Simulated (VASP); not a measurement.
# Co2Si (P-3m1) in VASP: a series of runs

Co2Si is run at these levels: PBEsol; tasks: single point, relaxation of cell and atoms.

Everything below comes from runs of VASP 6.6.1. Logs are shortened: lines on timing, memory, paths and dates and some standing lists are left out, and cuts for length are marked.

**1. The cell of the first run**

The typed cell holds 6 atoms: a = 3.847 Å, b = 3.847 Å, c = 4.829 Å, α = 90.00°, β = 90.00°, γ = 120.00°.

**2. Single point, PBEsol**

INCAR reads:

```
SYSTEM = Co2Si
PREC = Accurate
ENCUT = 600
EDIFF = 1E-6
ISMEAR = 0
SIGMA = 0.1
LREAL = .FALSE.
LASPH = .TRUE.
NELM = 120
ALGO = Normal
ISIF = 2
LWAVE = .FALSE.
LCHARG = .FALSE.
GGA = PS
NBANDS = 31
GGA_COMPAT = .FALSE.
```

KPOINTS reads:

```
regular mesh
0
G
  12 12 8
  0 0 0
```

POSCAR reads:

```
Co2Si
1.0
    3.8466175191      0.0000000000      0.0000000000
   -1.9233087595      3.3312684902      0.0000000000
    0.0000000000      0.0000000000      4.8292660731
Co Si
4 2
Direct
    0.0000000000      0.0000000000      0.0000000000
    0.0000000000      0.0000000000      0.5000000000
    0.3333333333      0.6666666667      0.7500654302
    0.6666666667      0.3333333333      0.2499345698
    0.3333333333      0.6666666667      0.2500789522
    0.6666666667      0.3333333333      0.7499210478
```

Potentials or basis: VASP PAW PBE potentials, release 64 (Co, Si).

Run with:

```sh
cat potpaw_PBE.64/Co/POTCAR potpaw_PBE.64/Si/POTCAR > POTCAR
mpirun -np 1 vasp_std > vasp.out
```

OUTCAR:

```text
SYSTEM = Co2Si
   PREC = Accurate
   ENCUT = 600
   EDIFF = 1E-6
   ISMEAR = 0
   LREAL = .FALSE.
   LASPH = .TRUE.
   NELM = 120
   ISIF = 2
   GGA = PS

 ion  position               nearest neighbor table
   1  0.000  0.000  0.000-   2 2.41   2 2.41   4 2.53   3 2.53   3 2.53   4 2.53   4 2.53   3 2.53
                             6 2.53   5 2.53   6 2.53   5 2.53   6 2.53   5 2.53
   2  0.000  0.000  0.500-   1 2.41   1 2.41   6 2.53   5 2.53   5 2.53   6 2.53   6 2.53   5 2.53
                             4 2.53   3 2.53   3 2.53   4 2.53   3 2.53   4 2.53
   3  0.333  0.667  0.750-   6 2.22   6 2.22   6 2.22   5 2.41   5 2.41   1 2.53   1 2.53   1 2.53
                             2 2.53   2 2.53   2 2.53
   4  0.667  0.333  0.250-   5 2.22   5 2.22   5 2.22   6 2.41   6 2.41   1 2.53   1 2.53   1 2.53
                             2 2.53   2 2.53   2 2.53
   5  0.333  0.667  0.250-   4 2.22   4 2.22   4 2.22   3 2.41   3 2.41   2 2.53   2 2.53   2 2.53
                             1 2.53   1 2.53   1 2.53
   6  0.667  0.333  0.750-   3 2.22   3 2.22   3 2.22   4 2.41   4 2.41   2 2.53   2 2.53   2 2.53
                             1 2.53   1 2.53   1 2.53

  LATTYP: Found a hexagonal cell.
 ALAT       =     3.8466175191
 C/A-ratio  =     1.2554578273

  Lattice vectors:

 A1 = (   3.8466175191,   0.0000000000,   0.0000000000)
 A2 = (  -1.9233087595,   3.3312684902,   0.0000000000)
 A3 = (   0.0000000000,   0.0000000000,   4.8292660731)

Analysis of symmetry for initial positions (statically):
=====================================================================
 Subroutine PRICEL returns:
 Original cell was already a primitive cell.

 Routine SETGRP: Setting up the symmetry group for a
 hexagonal supercell.

 Subroutine GETGRP returns: Found 12 space group operations
 (whereof 12 operations were pure point group operations)
 out of a pool of 24 trial point group operations.

The static configuration has the point symmetry D_3d.

Analysis of symmetry for dynamics (positions and initial velocities):
=====================================================================
 Subroutine PRICEL returns:
 Original cell was already a primitive cell.

 Routine SETGRP: Setting up the symmetry group for a
 hexagonal supercell.

 Subroutine GETGRP returns: Found 12 space group operations
 (whereof 12 operations were pure point group operations)
 out of a pool of 24 trial point group operations.

The dynamic configuration has the point symmetry D_3d.

 Subroutine INISYM returns: Found 12 space group operations
 (whereof 12 operations are pure point group operations),
 and found     1 'primitive' translations

----------------------------------------------------------------------------------------

                                     Primitive cell

  volume of cell :      61.8828

  direct lattice vectors                    reciprocal lattice vectors
     3.846617519  0.000000000  0.000000000     0.259968659  0.150092976  0.000000000
    -1.923308760  3.331268490  0.000000000     0.000000000  0.300185951  0.000000000
     0.000000000  0.000000000  4.829266073     0.000000000  0.000000000  0.207070802

  length of vectors
     3.846617519  3.846617519  4.829266073     0.300185951  0.300185951  0.207070802

  position of ions in fractional coordinates (direct lattice)
     0.000000000  0.000000000  0.000000000
     0.000000000  0.000000000  0.500000000
     0.333333333  0.666666667  0.750065430
     0.666666667  0.333333333  0.249934570
     0.333333333  0.666666667  0.250078952
     0.666666667  0.333333333  0.749921048

  ion indices of the primitive-cell ions
   primitive index   ion index
                 1           1
                 2           2
                 3           3
                 4           4
                 5           5
                 6           6

----------------------------------------------------------------------------------------

 KPOINTS: regular mesh

Automatic generation of k-mesh.
 Grid dimensions read from file:
 generate k-points for:   12   12    8

 Generating k-lattice:

  Cartesian coordinates                     Fractional coordinates (reciprocal lattice)
     0.021664055  0.012507748  0.000000000     0.083333333 -0.000000000  0.000000000
     0.000000000  0.025015496  0.000000000     0.000000000  0.083333333  0.000000000
     0.000000000  0.000000000  0.025883850     0.000000000  0.000000000  0.125000000

  Length of vectors
     0.025015496  0.025015496  0.025883850

  Shift w.r.t. Gamma in fractional coordinates (k-lattice)
     0.000000000  0.000000000  0.000000000

 Subroutine IBZKPT returns following result:
 ===========================================

 Found    131 irreducible k-points:

 Following reciprocal coordinates:
            Coordinates               Weight
  0.000000  0.000000  0.000000      1.000000
  0.083333  0.000000  0.000000      6.000000
  0.166667  0.000000  0.000000      6.000000
  0.250000 -0.000000  0.000000      6.000000
  0.333333  0.000000  0.000000      6.000000
  0.416667 -0.000000  0.000000      6.000000
[... 16 lines left out ...]
  0.166667  0.000000  0.125000      6.000000
  0.000000  0.166667  0.125000      6.000000
 [... further k-points ...]
   k-points           NKPTS =    131   k-points in BZ     NKDIM =    131   number of bands    NBANDS=     31
   number of dos      NEDOS =    301   number of ions     NIONS =      6
   total plane-waves  NPLWV =  40960
   dimension x,y,z NGX =    32 NGY =   32 NGZ =   40
   dimension x,y,z NGXF=    64 NGYF=   64 NGZF=   80
   ions per type =               4   2
   NGX,Y,Z   is equivalent  to a cutoff of  13.83, 13.83, 13.77 a.u.
   NGXF,Y,Z  is equivalent  to a cutoff of  27.66, 27.66, 27.54 a.u.
 SYSTEM =  Co2Si
   PREC   = accura    normal or accurate (medium, high low for compatibility)
   ISTART =      0    job   : 0-new  1-cont  2-samecut
   ICHARG =      2    charge: 1-file 2-atom 10-const
   ISPIN  =      1    spin polarized calculation?
   LNONCOLLINEAR =      F non collinear calculations
   LSORBIT =      F    spin-orbit coupling
   LASPH  =      T    aspherical Exc in radial PAW
   ENCUT  =  600.0 eV  44.10 Ry    6.64 a.u.   7.68  7.68  9.65*2*pi/ulx,y,z
   NELM   =    120;   NELMIN=  2; NELMDL= -5     # of ELM steps
   EDIFF  = 0.1E-05   stopping-criterion for ELM
   LREAL  =      F    real-space projection
[... 7 lines left out ...]
   TEBEG  =    0.0;   TEEND  =   0.0 temperature during run
   PSTRESS=    0.0 pullay stress
   NELECT =      44.0000    total number of electrons
   NUPDOWN=      -1.0000    fix difference up-down
   EMIN   =  10.00;   EMAX   =-10.00  energy-range for DOS
   EFERMI =   0.00;   METHOD = LEGACY
   ISMEAR =     0;   SIGMA  =   0.10  broadening in eV -4-tet -1-fermi 0-gaus
   EFERMI_NEDOS =   21; number of points for ismear=-14 and -15
   IALGO  =     38    algorithm
   IMIX   =      4    mixing-type and parameters
     AMIX     =   0.40;   BMIX     =  1.00
     AMIX_MAG =   1.60;   BMIX_MAG =  1.00
  volume/ion in A,a.u.               =      10.31        69.60
  Fermi-wavevector in a.u.,A,eV,Ry     =   1.461176  2.761222 29.048910  2.135035
  Thomas-Fermi vector in A             =   2.577538
   LORBIT       =      0    0 simple, 1 ext, 2 COOP (PROOUT), +10 PAW based schemes
   GGA     = PS    functional components
   LHFCALC =     F    Hartree Fock is set to
   AEXX    =    0.0000 exact exchange contribution
   IVDW    =     0    specifies the selected vdW correction
   LEPSILON=     F    determine dielectric tensor
   LRPA    =     F    only Hartree local field effects (RPA)
 non-spin polarized calculation
 Gauss-broadening in eV      SIGMA  =   0.10
  energy-cutoff  :      600.00
  volume of cell :       61.88
 maximum number of plane-waves:      2092
 NGX is ok and might be reduce to    32

 number of electron      44.0000010 magnetization

 Free energy of the ion-electron system (eV)
  ---------------------------------------------------
  ext. energy  EPLUGINS =         0.00000000
  ---------------------------------------------------
  free energy    TOTEN  =       -45.27285335 eV

  energy without entropy =      -45.24698631  energy(sigma->0) =      -45.25991983

 E-fermi :  11.9133     XC(G=0): -13.4588

 val. band max:       11.9086086728   @ k =   0.3333   0.0000   0.0000
 cond. band min:      11.9147455669   @ k =   0.1667   0.0833   0.1250
 fundamental gap:      0.0061368941
 Fermi energy:        11.9132761805

 k-point     1 :       0.0000    0.0000    0.0000
  band No.  band energies     occupation
      1      -0.5730      2.00000
      2       4.0499      2.00000
      3       5.7046      2.00000
      4       7.0135      2.00000
      5       7.0135      2.00000
      6       8.2668      2.00000
[... 23 lines left out ...]
     30      17.1022      0.00000
     31      17.1022      0.00000

 k-point     2 :       0.0833    0.0000    0.0000
  band No.  band energies     occupation
      1      -0.4799      2.00000
      2       4.0496      2.00000
      3       5.7667      2.00000
      4       7.0255      2.00000
      5       7.0662      2.00000
      6       7.9799      2.00000
[... 23 lines left out ...]
     30      17.1081      0.00000
     31      17.2624      0.00000

 k-point     3 :       0.1667    0.0000    0.0000
  band No.  band energies     occupation
      1      -0.2039      2.00000
      2       4.0340      2.00000
      3       5.9486      2.00000
      4       6.9940      2.00000
      5       7.2209      2.00000
      6       7.5494      2.00000
[... 703 lines left out ...]
     30      17.8899      0.00000
     31      18.2821      0.00000

 k-point    24 :       0.0000    0.1667    0.1250
  band No.  band energies     occupation
      1      -0.1051      2.00000
      2       3.6796      2.00000
      3       6.0510      2.00000
      4       7.1762      2.00000
      5       7.2411      2.00000
      6       7.5424      2.00000
[... 23 lines left out ...]
     30      17.8903      0.00000
     31      18.2822      0.00000

 [... further k-points ...]

------------------------ aborting loop because EDIFF is reached ----------------------------------------

  FORCE on cell =-STRESS in cart. coord.  units (eV):
  Direction    XX          YY          ZZ          XY          YZ          ZX
  --------------------------------------------------------------------------------------
  -------------------------------------------------------------------------------------
  Total        0.0343883      0.0343883     -0.0812133      0.0000000      0.0000000     -0.0000000
  in kB        0.8903319      0.8903319     -2.1026545      0.0000000      0.0000000     -0.0000000
  external PRESSURE =      -0.1073303 kB  Pullay stress =       0.0000000 kB

 VOLUME and BASIS-vectors are now :
 -----------------------------------------------------------------------------
  energy-cutoff  :      600.00
  volume of cell :       61.88
      direct lattice vectors                 reciprocal lattice vectors
     3.846617519  0.000000000  0.000000000     0.259968659  0.150092976  0.000000000
    -1.923308760  3.331268490  0.000000000     0.000000000  0.300185951  0.000000000
     0.000000000  0.000000000  4.829266073     0.000000000  0.000000000  0.207070802

 POSITION                                       TOTAL-FORCE (eV/Angst)
 -----------------------------------------------------------------------------------
      0.00000      0.00000      0.00000         0.000000      0.000000      0.000000
      0.00000      0.00000      2.41463         0.000000      0.000000      0.000000
     -0.00000      2.22085      3.62227        -0.000000      0.000000     -0.000065
      1.92331      1.11042      1.20700         0.000000      0.000000      0.000065
     -0.00000      2.22085      1.20770        -0.000000      0.000000     -0.000333
      1.92331      1.11042      3.62157         0.000000      0.000000      0.000333
 -----------------------------------------------------------------------------------
    total drift:                               -0.000000      0.000000     -0.000000

  FREE ENERGIE OF THE ION-ELECTRON SYSTEM (eV)
  ---------------------------------------------------
  free  energy   TOTEN  =       -45.2728533455 eV

  energy  without entropy=      -45.2469863144  energy(sigma->0) =      -45.25991983
```

Wall time 7.3 min (1 thread of Oxide Virtual Turin-like, shared host); peak memory 0.34 GiB.

Results:

* Free energy: -45.2729 eV
* Pressure: 0.0 GPa
* Band gap on the k mesh: zero (bands 22 and 23 overlap by 0.80 eV)

Levels at points of the mesh, in eV from the Fermi level:
| k point | band 19 | band 20 | band 21 | band 22 | band 23 | band 24 | band 25 | band 26 |
| --- | --- | --- | --- | --- | --- | --- | --- | --- |
| (0.00, 0.00, 0.00) | -0.44 | -0.33 | 0.36 | 0.36 | 1.12 | 3.69 | 3.74 | 3.74 |
| (0.50, 0.00, 0.00) | -0.72 | -0.59 | -0.56 | -0.27 | -0.12 | 0.28 | 0.39 | 2.42 |
| (0.00, 0.00, 0.50) | -0.35 | -0.35 | -0.35 | -0.35 | 3.15 | 3.15 | 4.33 | 4.33 |
| (0.50, 0.00, 0.50) | -0.92 | -0.91 | -0.37 | -0.37 | 0.03 | 0.03 | 2.02 | 2.02 |

Caveat: the PAW data sets were made with another functional, which shifts forces and pressure a little. Spin polarisation is off, so any magnetic state and its effect on volume and gap are missing.

**3. Relaxation of cell and atoms, PBEsol**

INCAR reads:

```
  PREC = Accurate
  ENCUT = 600
  EDIFF = 1E-7
  ISMEAR = 0
  SIGMA = 0.1
  LREAL = False
  LASPH = True
  NELM = 120
  ALGO = Normal
  ISIF = 3
  LWAVE = False
  LCHARG = False
  GGA = PS
  IBRION = 2
  NSW = 80
  EDIFFG = -0.01
  GGA_COMPAT = False
  NELMIN = 4
```

KPOINTS reads:

```
regular mesh
0
Gamma
  12 12 8
```

POSCAR reads:

```
Co2Si
1.0
    3.8457287915      0.0000000000      0.0000000000
   -1.9228643957      3.3304988295      0.0000000000
    0.0000000000      0.0000000000      4.8273292448
Co Si
4 2
Direct
    0.0000000000      0.0000000000      0.0000000000
    0.0000000000      0.0000000000      0.5000000000
    0.3333333333      0.6666666667      0.7500634418
    0.6666666667      0.3333333333      0.2499365582
    0.3333333333      0.6666666667      0.2500961042
    0.6666666667      0.3333333333      0.7499038958
```

Potentials or basis: VASP PAW PBE potentials, release 64 (Co, Si).

Run with:

```sh
cat potpaw_PBE.64/Co/POTCAR potpaw_PBE.64/Si/POTCAR > POTCAR
mpirun -np 1 vasp_std > vasp.out
```

It took 13 min on 1 thread of Oxide Virtual Turin-like, shared host; peak memory 0.32 GiB.

The run converged. Its results:

```
Free energy                           : -45.2729 eV
Relaxed volume                        : 10.31 Å³/atom
Relaxed cell                          : a = 3.847 Å, b = 3.847 Å, c = 4.827 Å, α = 90.00°, β = 90.00°, γ = 120.00°
Space group after relaxing (to 0.1 Å) : P6_3/mmc (No. 194)
Energy gained by relaxing             : 0.0 meV/atom
Ionic steps                           : 3
Pressure after relaxing               : 0.0 GPa
Band gap on the k mesh                : zero (bands 22 and 23 overlap by 0.80 eV)
```

Stress tensor (GPa, compression positive):
```
-0.01  0.00  0.00
 0.00 -0.01  0.00
 0.00  0.00 -0.09
```

Final structure:
```
CELL_PARAMETERS angstrom
3.84707 0.00000 0.00000
-1.92353 3.33166 0.00000
0.00000 0.00000 4.82713
ATOMIC_POSITIONS crystal
Co 0.00000 0.00000 0.00000
Co 0.00000 0.00000 0.50000
Co 0.33333 0.66667 0.75007
Co 0.66667 0.33333 0.24993
Si 0.33333 0.66667 0.25009
Si 0.66667 0.33333 0.74991
```

Levels at points of the mesh, in eV from the Fermi level:
```csv
k point,band 18,band 19,band 20,band 21,band 22,band 23,band 24,band 25,band 26
"(0.00, 0.00, 0.00)",-0.44,-0.44,-0.34,0.36,0.36,1.13,3.69,3.73,3.73
"(0.50, 0.00, 0.00)",-0.80,-0.72,-0.59,-0.56,-0.27,-0.12,0.28,0.39,2.42
"(0.00, 0.00, 0.50)",-0.54,-0.35,-0.35,-0.35,-0.35,3.15,3.15,4.32,4.33
"(0.50, 0.00, 0.50)",-0.93,-0.92,-0.91,-0.37,-0.37,0.03,0.03,2.02,2.02
```

Caveat: the PAW data sets were made with another functional, which shifts forces and pressure a little. Spin polarisation is off, so any magnetic state and its effect on volume and gap are missing.
